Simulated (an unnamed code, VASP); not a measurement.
**SiO2: VASP beside the unnamed code**

```xyz
6
Lattice="4.1605 0.0000 0.0000 0.0000 4.1605 0.0000 0.0000 0.0000 2.5695" Properties=species:S:1:pos:R:3 pbc="T T T"
Si    2.0803    2.0803    1.2848
Si    0.0000    0.0000    0.0000
O     2.8892    2.8892    0.0000
O     0.8089    3.3516    1.2848
O     1.2713    1.2713    0.0000
O     3.3516    0.8089    1.2848
```

Alike in both runs: task single point; functional LDA; k mesh 6 × 6 × 10; occupations gaussian, width 0.05 eV; no spin polarisation.

|  | VASP | unnamed code |
| --- | --- | --- |
| version | VASP 6.6.1 | unnamed code |
| potentials or method | VASP PAW LDA potentials, release 64 (Si, O), cutoff 520 eV | scalar-relativistic, plane waves, PAW |
| valence electrons in the cell | 32 | 32 |

```csv
,VASP,unnamed code,unnamed code less VASP
gap on the k mesh at the Fermi level (eV),6.53,6.53,0.000
least direct gap on the mesh (eV),6.53,6.53,0.000
pressure (GPa),15.0,13.8,-1.23
"traceless stress, the component that is largest in VASP (GPa)",15.62,14.74,-0.881
rms of the force components (eV/Å),0.055,0.030,-0.0251
```

LDA's correlation is that of Perdew and Zunger in VASP and of Perdew and Wang (1992) in the unnamed code. Atom by atom the forces differ by 0.025 eV/Å (rms over components).

Cost of the runs:

|  | VASP | unnamed code |
| --- | --- | --- |
| wall time | not given | 4.3 s |
| run on | 1 core | 2 threads |
| processor | AMD EPYC 7R13 | Arm Neoverse N1 |
| launch command | `mpirun -np 1 vasp_std > vasp.out` | `dft run input.yaml --threads 2 --pin off --max-ram 4096MiB --backend cpu --events-out ev --progress --plain --runs-dir out` |

Each time is that of a single run on a shared host, so it is rough. A run may also have computed things that aren't shown. The unnamed code was a development build. These times show the scale of the cost.
